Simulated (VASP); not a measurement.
# ZnGeP2 (I-42d) in VASP: single point with r2SCAN

Aim: the single point of ZnGeP2 with r2SCAN.

Everything below comes from runs of VASP 6.6.1. Logs are shortened: lines on timing, memory, paths and dates and some standing lists are left out, and cuts for length are marked.

## Step 1: The cell of the first run

Symmetry: I-42d, No. 122, tetragonal system. Conventional cell: a = 5.610 Å, b = 5.610 Å, c = 10.440 Å, α = 90.00°, β = 90.00°, γ = 90.00°. Zn (site symmetry -4) has 4 P at 2.40 Å within 3.2 Å. Ge (site symmetry -4) has 4 P at 2.35 Å within 3.1 Å. Within 3.1 Å of P (site symmetry 2) lie 2 Ge at 2.35 Å and 2 Zn at 2.40 Å.

## Step 2: Single point, r2SCAN (epitaxial xy strain +3.0%)

The input, POSCAR:

```
ZnGeP2
1.0
   -2.8050408024      2.8050408024      5.2199103843
    2.8050408024     -2.8050408024      5.2199103843
    2.8050408024      2.8050408024     -5.2199103843
Zn Ge P
2 2 4
Direct
    0.7500000000      0.2500000000      0.5000000000
    0.0000000000      0.0000000000      0.0000000000
    0.2500000000      0.7500000000      0.5000000000
    0.5000000000      0.5000000000      0.0000000000
    0.1318181480      0.6250000000      0.0068181480
    0.8750000000      0.8681818520      0.4931818520
    0.3750000000      0.3818181480      0.5068181480
    0.6181818520      0.1250000000      0.9931818520
```

The input, INCAR.step1:

```
SYSTEM = ZnGeP2
PREC = Accurate ; ENCUT = 550
ISMEAR = 0 ; SIGMA = 0.01
LREAL = .False. ; LASPH = .True.
NELM = 120 ; NBANDS = 46
GGA = PE ; ALGO = Normal
EDIFF = 1E-5 ; LWAVE = .True.
LCHARG = .False. ; GGA_COMPAT = .False.
```

The input, INCAR.step2:

```
SYSTEM = ZnGeP2
PREC = Accurate ; ENCUT = 550
EDIFF = 1E-6 ; ISMEAR = 0
SIGMA = 0.01 ; LREAL = .False.
LASPH = .True. ; NELM = 120
ALGO = Normal ; ISIF = 2
LWAVE = .False. ; LCHARG = .False.
METAGGA = R2SCAN ; LMIXTAU = .True.
NBANDS = 46 ; ISTART = 1
GGA_COMPAT = .False.
```

The input, KPOINTS:

```
regular mesh
0
Gamma
  6 6 6
  0 0 0
```

Potentials or basis: VASP PAW PBE potentials, release 64 (Zn, Ge_d, P).

On the command line:

```bash
> cat potpaw_PBE.64/Zn/POTCAR potpaw_PBE.64/Ge_d/POTCAR potpaw_PBE.64/P/POTCAR > POTCAR
> cp INCAR.step1 INCAR
> mpirun -np 1 vasp_std > vasp.out
> cp INCAR.step2 INCAR
> mpirun -np 1 vasp_std > vasp.out
```

OUTCAR:

```text
SYSTEM = ZnGeP2
   PREC = Accurate
   ENCUT = 550
   EDIFF = 1E-6
   ISMEAR = 0
   LREAL = .False.
   LASPH = .True.
   NELM = 120
   ISIF = 2
   METAGGA = R2SCAN
   ISTART = 1

 ion  position               nearest neighbor table
   1  0.750  0.250  0.500-   5 2.40   6 2.40   7 2.40   8 2.40
   2  0.000  0.000  0.000-   7 2.40   5 2.40   8 2.40   6 2.40
   3  0.250  0.750  0.500-   5 2.35   6 2.35   7 2.35   8 2.35
   4  0.500  0.500  0.000-   5 2.35   6 2.35   7 2.35   8 2.35
   5  0.132  0.625  0.007-   3 2.35   4 2.35   2 2.40   1 2.40
   6  0.875  0.868  0.493-   3 2.35   4 2.35   2 2.40   1 2.40
   7  0.375  0.382  0.507-   3 2.35   4 2.35   1 2.40   2 2.40
   8  0.618  0.125  0.993-   3 2.35   4 2.35   1 2.40   2 2.40

  LATTYP: Found a body centered tetragonal cell.
 ALAT       =     5.6100816048
 C/A-ratio  =     1.8609035490

  Lattice vectors:

 A1 = (  -2.8050408024,   2.8050408024,   5.2199103843)
 A2 = (   2.8050408024,  -2.8050408024,   5.2199103843)
 A3 = (   2.8050408024,   2.8050408024,  -5.2199103843)

Analysis of symmetry for initial positions (statically):
=====================================================================
 Subroutine PRICEL returns:
 Original cell was already a primitive cell.

 Routine SETGRP: Setting up the symmetry group for a
 body centered tetragonal supercell.

 Subroutine GETGRP returns: Found  8 space group operations
 (whereof  4 operations were pure point group operations)
 out of a pool of 16 trial point group operations.

The static configuration has the point symmetry S_4 .
 The point group associated with its full space group is D_2d.

Analysis of symmetry for dynamics (positions and initial velocities):
=====================================================================
 Subroutine PRICEL returns:
 Original cell was already a primitive cell.

 Routine SETGRP: Setting up the symmetry group for a
 body centered tetragonal supercell.

 Subroutine GETGRP returns: Found  8 space group operations
 (whereof  4 operations were pure point group operations)
 out of a pool of 16 trial point group operations.

The dynamic configuration has the point symmetry S_4 .
 The point group associated with its full space group is D_2d.

 Subroutine INISYM returns: Found  8 space group operations
 (whereof  4 operations are pure point group operations),
 and found     1 'primitive' translations

----------------------------------------------------------------------------------------

                                     Primitive cell

  volume of cell :     164.2863

  direct lattice vectors                    reciprocal lattice vectors
    -2.805040802  2.805040802  5.219910384     0.000000000  0.178250527  0.095787085
     2.805040802 -2.805040802  5.219910384     0.178250527  0.000000000  0.095787085
     2.805040802  2.805040802 -5.219910384     0.178250527  0.178250527  0.000000000

  length of vectors
     6.556216304  6.556216304  6.556216304     0.202357149  0.202357149  0.252084312

  position of ions in fractional coordinates (direct lattice)
     0.750000000  0.250000000  0.500000000
     0.000000000  0.000000000  0.000000000
     0.250000000  0.750000000  0.500000000
     0.500000000  0.500000000  0.000000000
     0.131818148  0.625000000  0.006818148
     0.875000000  0.868181852  0.493181852
     0.375000000  0.381818148  0.506818148
     0.618181852  0.125000000  0.993181852

  ion indices of the primitive-cell ions
   primitive index   ion index
                 1           1
                 2           2
                 3           3
                 4           4
                 5           5
                 6           6
                 7           7
                 8           8

----------------------------------------------------------------------------------------

 KPOINTS: regular mesh

Automatic generation of k-mesh.
 Grid dimensions read from file:
 generate k-points for:    6    6    6

 Generating k-lattice:

  Cartesian coordinates                     Fractional coordinates (reciprocal lattice)
     0.000000000  0.029708421  0.015964514     0.166666667  0.000000000  0.000000000
     0.029708421  0.000000000  0.015964514     0.000000000  0.166666667  0.000000000
     0.029708421  0.029708421  0.000000000     0.000000000  0.000000000  0.166666667

  Length of vectors
     0.033726192  0.033726192  0.042014052

  Shift w.r.t. Gamma in fractional coordinates (k-lattice)
     0.000000000  0.000000000  0.000000000

 Subroutine IBZKPT returns following result:
 ===========================================

 Found     30 irreducible k-points:

 Following reciprocal coordinates:
            Coordinates               Weight
  0.000000  0.000000  0.000000      1.000000
  0.166667  0.000000  0.000000      8.000000
  0.333333  0.000000  0.000000      8.000000
  0.500000  0.000000  0.000000      4.000000
  0.166667  0.166667 -0.000000      8.000000
  0.333333  0.166667  0.000000     16.000000
[... 16 lines left out ...]
 -0.333333 -0.333333  0.166667      8.000000
 -0.166667 -0.333333  0.166667      8.000000
 [... further k-points ...]
   k-points           NKPTS =     30   k-points in BZ     NKDIM =     30   number of bands    NBANDS=     46
   number of dos      NEDOS =    301   number of ions     NIONS =      8
   total plane-waves  NPLWV = 125000
   dimension x,y,z NGX =    50 NGY =   50 NGZ =   50
   dimension x,y,z NGXF=   100 NGYF=  100 NGZF=  100
   ions per type =               2   2   4
   NGX,Y,Z   is equivalent  to a cutoff of  12.68, 12.68, 12.68 a.u.
   NGXF,Y,Z  is equivalent  to a cutoff of  25.36, 25.36, 25.36 a.u.
 SYSTEM =  ZnGeP2
   PREC   = accura    normal or accurate (medium, high low for compatibility)
   ISTART =      1    job   : 0-new  1-cont  2-samecut
   ICHARG =      0    charge: 1-file 2-atom 10-const
   ISPIN  =      1    spin polarized calculation?
   LNONCOLLINEAR =      F non collinear calculations
   LSORBIT =      F    spin-orbit coupling
   LASPH  =      T    aspherical Exc in radial PAW
   ENCUT  =  550.0 eV  40.42 Ry    6.36 a.u.  12.54 12.54 12.54*2*pi/ulx,y,z
   NELM   =    120;   NELMIN=  2; NELMDL=  0     # of ELM steps
   EDIFF  = 0.1E-05   stopping-criterion for ELM
   LREAL  =      F    real-space projection
   EDIFFG = 0.1E-04   stopping-criterion for IOM
   NSW    =      0    number of steps for IOM
   IBRION =     -1    ionic relax: 0-MD 1-quasi-New 2-CG
   NFREE  =      0    steps in history (QN), initial steepest desc. (CG)
   ISIF   =      2    stress and relaxation
   ISYM   =      2    0-nonsym 1-usesym 2-fastsym
   POTIM  = 0.5000    time-step for ionic-motion
   TEBEG  =    0.0;   TEEND  =   0.0 temperature during run
   PSTRESS=    0.0 pullay stress
   NELECT =      72.0000    total number of electrons
   NUPDOWN=      -1.0000    fix difference up-down
   EMIN   =  10.00;   EMAX   =-10.00  energy-range for DOS
   EFERMI =   0.00;   METHOD = LEGACY
   ISMEAR =     0;   SIGMA  =   0.01  broadening in eV -4-tet -1-fermi 0-gaus
   EFERMI_NEDOS =   21; number of points for ismear=-14 and -15
   IALGO  =     38    algorithm
   IMIX   =      4    mixing-type and parameters
     AMIX     =   0.40;   BMIX     =  1.00
     AMIX_MAG =   1.60;   BMIX_MAG =  1.00
  volume/ion in A,a.u.               =      20.54       138.58
  Fermi-wavevector in a.u.,A,eV,Ry     =   1.243517  2.349907 21.039172  1.546335
  Thomas-Fermi vector in A             =   2.377825
   LORBIT       =      0    0 simple, 1 ext, 2 COOP (PROOUT), +10 PAW based schemes
   METAGGA = R2SCAN    functional components
   LHFCALC =     F    Hartree Fock is set to
   AEXX    =    0.0000 exact exchange contribution
   IVDW    =     0    specifies the selected vdW correction
   LEPSILON=     F    determine dielectric tensor
   LRPA    =     F    only Hartree local field effects (RPA)
 non-spin polarized calculation
 Gauss-broadening in eV      SIGMA  =   0.01
  energy-cutoff  :      550.00
  volume of cell :      164.29
 maximum number of plane-waves:      4833
   NGX = 25   NGY = 25   NGZ = 25

 number of electron      72.0000034 magnetization

 Free energy of the ion-electron system (eV)
  ---------------------------------------------------
  ext. energy  EPLUGINS =         0.00000000
  ---------------------------------------------------
  free energy    TOTEN  =       -83.64685769 eV

  energy without entropy =      -83.64685769  energy(sigma->0) =      -83.64685769

 E-fermi :   4.1162     XC(G=0): -10.3970

 val. band max:        4.0551425972   @ k =   0.0000   0.0000   0.0000
 cond. band min:       5.2727660313   @ k =  -0.1667  -0.1667   0.1667
 fundamental gap:      1.2176234341
 Fermi energy:         4.1161650432

 k-point     1 :       0.0000    0.0000    0.0000
  band No.  band energies     occupation
      1     -21.6290      2.00000
      2     -21.6290      2.00000
      3     -21.6249      2.00000
      4     -21.6179      2.00000
      5     -21.6178      2.00000
      6     -21.6178      2.00000
[... 38 lines left out ...]
     45       9.4285      0.00000
     46       9.4902      0.00000

 k-point     2 :       0.1667    0.0000    0.0000
  band No.  band energies     occupation
      1     -21.6293      2.00000
      2     -21.6285      2.00000
      3     -21.6248      2.00000
      4     -21.6185      2.00000
      5     -21.6183      2.00000
      6     -21.6173      2.00000
[... 38 lines left out ...]
     45       9.3309      0.00000
     46       9.9925      0.00000

 k-point     3 :       0.3333    0.0000    0.0000
  band No.  band energies     occupation
      1     -21.6298      2.00000
      2     -21.6271      2.00000
      3     -21.6247      2.00000
      4     -21.6199      2.00000
      5     -21.6186      2.00000
      6     -21.6169      2.00000
[... 1018 lines left out ...]
     45       9.1629      0.00000
     46       9.9775      0.00000

 k-point    24 :      -0.1667   -0.3333    0.1667
  band No.  band energies     occupation
      1     -21.6300      2.00000
      2     -21.6293      2.00000
      3     -21.6239      2.00000
      4     -21.6191      2.00000
      5     -21.6175      2.00000
      6     -21.6168      2.00000
[... 38 lines left out ...]
     45       8.9012      0.00000
     46       9.3642      0.00000

 [... further k-points ...]

------------------------ aborting loop because EDIFF is reached ----------------------------------------

  FORCE on cell =-STRESS in cart. coord.  units (eV):
  Direction    XX          YY          ZZ          XY          YZ          ZX
  --------------------------------------------------------------------------------------
  -------------------------------------------------------------------------------------
  Total       -3.9426821     -3.9426821     -0.0508302      0.0000000      0.0000000     -0.0000000
  in kB      -38.4504069    -38.4504069     -0.4957134      0.0000000      0.0000000     -0.0000000
  external PRESSURE =     -25.7988424 kB  Pullay stress =       0.0000000 kB

 VOLUME and BASIS-vectors are now :
 -----------------------------------------------------------------------------
  energy-cutoff  :      550.00
  volume of cell :      164.29
      direct lattice vectors                 reciprocal lattice vectors
    -2.805040802  2.805040802  5.219910384     0.000000000  0.178250527  0.095787085
     2.805040802 -2.805040802  5.219910384     0.178250527  0.000000000  0.095787085
     2.805040802  2.805040802 -5.219910384     0.178250527  0.178250527  0.000000000

 POSITION                                       TOTAL-FORCE (eV/Angst)
 -----------------------------------------------------------------------------------
      0.00000      2.80504      2.60996        -0.000000      0.000000      0.000000
      0.00000      0.00000      0.00000        -0.000000      0.000000      0.000000
      2.80504      0.00000      2.60996        -0.000000      0.000000      0.000000
      0.00000      0.00000      5.21991        -0.000000      0.000000      0.000000
      1.40252     -1.36427      3.91493        -0.000000      0.012249      0.000000
      1.36427      1.40252      6.52489        -0.012249      0.000000     -0.000000
      1.44077      1.40252      1.30498         0.012249      0.000000      0.000000
      1.40252      4.16931     -1.30498        -0.000000     -0.012249     -0.000000
 -----------------------------------------------------------------------------------
    total drift:                               -0.000003     -0.000003     -0.000003

  FREE ENERGIE OF THE ION-ELECTRON SYSTEM (eV)
  ---------------------------------------------------
  free  energy   TOTEN  =       -83.6468576941 eV

  energy  without entropy=      -83.6468576941  energy(sigma->0) =      -83.64685769
```

It took 18 min on 1 thread of AMD EPYC 7R13 (Zen 3), shared host; peak memory 0.48 GiB.

Results:

| Quantity | Value |
| --- | --- |
| Free energy | -83.6469 eV |
| Pressure | -2.6 GPa |
| Largest force | 0.012 eV/Å |
| Band gap on the k mesh | 1.22 eV (least direct gap 1.30 eV) |

Forces in eV/Å, atoms in the order of the input:
```
Zn   0.000  0.000  0.000
Zn   0.000  0.000  0.000
Ge   0.000  0.000  0.000
Ge   0.000  0.000  0.000
P    0.000  0.012  0.000
P   -0.012  0.000  0.000
P    0.012  0.000  0.000
P    0.000 -0.012  0.000
```

Caveat: the cell differs from its parent crystal (epitaxial xy strain +3.0%); the PAW data sets were made with another functional, which shifts forces and pressure a little.
